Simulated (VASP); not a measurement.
Here is a VASP 6.6.1 calculation.

File INCAR:

```
ALGO = Normal
EDIFF = 1E-6
ENCUT = 500
GGA = PE
GGA_COMPAT = F
ISIF = 2
ISMEAR = 0
LASPH = T
LCHARG = F
LREAL = F
LWAVE = F
NBANDS = 33
NELM = 120
PREC = Accurate
SIGMA = 0.2
```

Contents of KPOINTS:

```
k-points
0
Gamma
  4 4 3
```

File POSCAR:

```
Si5Mo2
1.0
    2.4617175419     -3.8887634415      0.0000000000
    2.4617175419      3.8887634415      0.0000000000
    0.0000000000      0.0000000000      6.4681250027
Si Mo
5 2
Direct
    0.7407869807      0.7407869807      0.3103151224
    0.2592130193      0.2592130193      0.3103151224
    0.2592130193      0.2592130193      0.6896848776
    0.7407869807      0.7407869807      0.6896848776
    0.0000000000      0.0000000000      0.0000000000
    0.6674121723      0.3325878277      0.0000000000
    0.3325878277      0.6674121723      0.0000000000
```

Potentials or basis: VASP PAW PBE potentials, release 64 (Si, Mo_sv).

Launch:

```bash
$ cat potpaw_PBE.64/Si/POTCAR potpaw_PBE.64/Mo_sv/POTCAR > POTCAR
$ mpirun -np 1 vasp_std > vasp.out
```

Problem. Estimate the pressure.

Solution. 0.0 GPa.

Problem. What does it give for the largest force?

Solution. 0.041 eV/Å.

Problem. Predict the band gap on the k mesh.

Solution. Zero (bands 24 and 25 overlap by 0.32 eV).

Forces in eV/Å, atoms in the order of the input:
```
Si   0.038  0.000 -0.016
Si  -0.038  0.000 -0.016
Si  -0.038  0.000  0.016
Si   0.038  0.000  0.016
Si   0.000  0.000  0.000
Mo   0.000 -0.003  0.000
Mo   0.000  0.003  0.000
```

Caveat: the k points lie up to 0.38 Å⁻¹ apart.

Run time: the PBE single point behind this (7 atoms in its input) took 48 s on one MPI rank of Intel Xeon 8481C. The host was shared with other jobs, which can slow a run.
